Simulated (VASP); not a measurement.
Write the native input for VASP 6.6.1 that does the following.

```
Task                   : single point
Functional             : r2SCAN
Potentials or basis    : VASP PAW PBE potentials, release 64 (W_sv, Se)
Cutoff                 : 520 eV
k mesh                 : 12 × 12 × 2
Occupations            : gaussian, width 0.05 eV
Spin                   : no spin polarisation
Dipole correction      : no
Further INCAR settings : ALGO = Normal; EDIFF = 1e-07; NBANDS = 20
```

The system is WSe2, a slab with vacuum.

```
W Se
1.0
     3.31436    0.00000    0.00000
    -1.65718    2.87032    0.00000
     0.00000    0.00000   16.65868
W Se
1 2
Direct
  0.00000 0.00000 0.99400
  0.33333 0.66667 0.09970
  0.33333 0.66667 0.90030
```

This cell differs from its parent crystal: all W atoms moved -0.100 Å, as atom 1 along Cartesian [0 0 1].

One way to write it, as run:

POSCAR

```
WSe2
1.0
    3.3143636060      0.0000000000      0.0000000000
   -1.6571818030      2.8703230802      0.0000000000
    0.0000000000      0.0000000000     16.6586759938
W Se
1 2
Direct
    0.0000000000      0.0000000000     -0.0060028780
    0.3333333333      0.6666666667      0.0997031696
    0.3333333333      0.6666666667      0.9002968304
```

INCAR.step1

```
SYSTEM = WSe2
ALGO = Normal
EDIFF = 1E-4
ENCUT = 520
GGA = PE
ISMEAR = 0
LASPH = .True.
LCHARG = .False.
LREAL = .False.
LWAVE = .True.
NBANDS = 20
NELM = 80
PREC = Accurate
SIGMA = 0.05
```

INCAR.step2

```
SYSTEM = WSe2
ALGO = Normal
EDIFF = 1E-7
ENCUT = 520
ISIF = 2
ISMEAR = 0
ISTART = 1
LASPH = .True.
LCHARG = .False.
LMIXTAU = .True.
LREAL = .False.
LWAVE = .False.
METAGGA = R2SCAN
NBANDS = 20
NELM = 80
PREC = Accurate
SIGMA = 0.05
```

KPOINTS

```
k-points
0
Gamma
  12 12 2
  0 0 0
```

Potentials or basis: VASP PAW PBE potentials, release 64 (W_sv, Se).

The run is started by

```bash
$ cat potpaw_PBE.64/W_sv/POTCAR potpaw_PBE.64/Se/POTCAR > POTCAR
$ cp INCAR.step1 INCAR
$ mpirun -np 1 vasp_std > vasp.out
$ cp INCAR.step2 INCAR
$ mpirun -np 1 vasp_std > vasp.out
```

It gave:

```json
{
 "Largest force": "2.972 eV/Å",
 "Band gap on the k mesh": "1.65 eV"
}
```

Caveat: the cell differs from its parent crystal (all W atoms moved -0.100 Å, as atom 1 along Cartesian [0 0 1]); there is no dipole correction, which matters where the two faces differ; the PAW data sets were made with another functional, which shifts forces and pressure a little; spin-orbit coupling is left out, which moves the levels of the heavy elements.

Wall time 24 min on 1 thread of Oxide Virtual Turin-like Processor, with other jobs on the host, peak memory 0.38 GiB.
